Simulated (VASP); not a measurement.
# CsBr: single point with PBEsol

Crystal: CsBr.

```
Cs Br
1.0
     0.00000    3.65696    3.65696
     3.65696    0.00000    3.65696
     3.65696    3.65696    0.00000
Cs Br
1 1
Direct
  0.00383 0.98956 0.00393
  0.51763 0.50346 0.49190
```

| Property | Result |
| --- | --- |
| Program | VASP 6.6.1 |
| Task | single point |
| Functional | PBEsol |
| Potentials or basis | VASP PAW PBE potentials, release 64 (Cs_sv, Br) |
| Cutoff | 400 eV |
| k mesh | 4 × 4 × 4 |
| Occupations | fermi-dirac, width 0.026 eV |
| Spin | no spin polarisation |
| Dipole correction | no |
| Further INCAR settings | ALGO = Normal; EDIFF = 1e-06; NBANDS = 15 |

The pressure is -0.5 GPa and the largest force is 0.078 eV/Å. The band gap on the k mesh is 4.21 eV.

Forces on the atoms (eV/Å):
```
Cs   0.005  0.005  0.078
Br  -0.005 -0.005 -0.078
```

Stress tensor (GPa, compression positive):
```
-0.54  0.00  0.00
 0.00 -0.54  0.00
 0.00  0.00 -0.42
```

Levels at points of the mesh, in eV from the valence-band top:
```tsv
k point	band 5	band 6	band 7	band 8	band 9	band 10	band 11	band 12
(0.00, 0.00, 0.00)	-6.11	0.00	0.00	0.00	4.21	6.41	6.42	6.42
(0.50, 0.00, 0.00)	-6.12	-0.72	-0.35	-0.35	6.63	6.81	8.12	8.13
(0.00, 0.50, 0.00)	-6.12	-0.72	-0.35	-0.35	6.63	6.81	8.12	8.13
(0.00, 0.00, 0.50)	-6.12	-0.72	-0.35	-0.35	6.64	6.80	8.12	8.13
(0.50, 0.50, 0.50)	-6.11	-0.72	-0.35	-0.35	6.63	6.81	8.12	8.13
(0.50, 0.50, 0.00)	-6.23	-0.12	-0.03	-0.03	5.01	6.58	8.09	8.26
(0.00, 0.50, 0.50)	-6.22	-0.12	-0.04	-0.03	5.02	6.57	8.09	8.50
(0.50, 0.00, 0.50)	-6.22	-0.12	-0.04	-0.03	5.02	6.57	8.09	8.50
```

It took 55 s on 1 thread of Intel Xeon 8259CL, on a shared host, peak memory 0.21 GiB.

Caveat: the atoms stand as in a frame of molecular dynamics; the structure was generated, so it needn't be the stable form of CsBr; the PAW data sets were made with another functional, which shifts forces and pressure a little; spin-orbit coupling is left out, which moves the levels of the heavy elements.
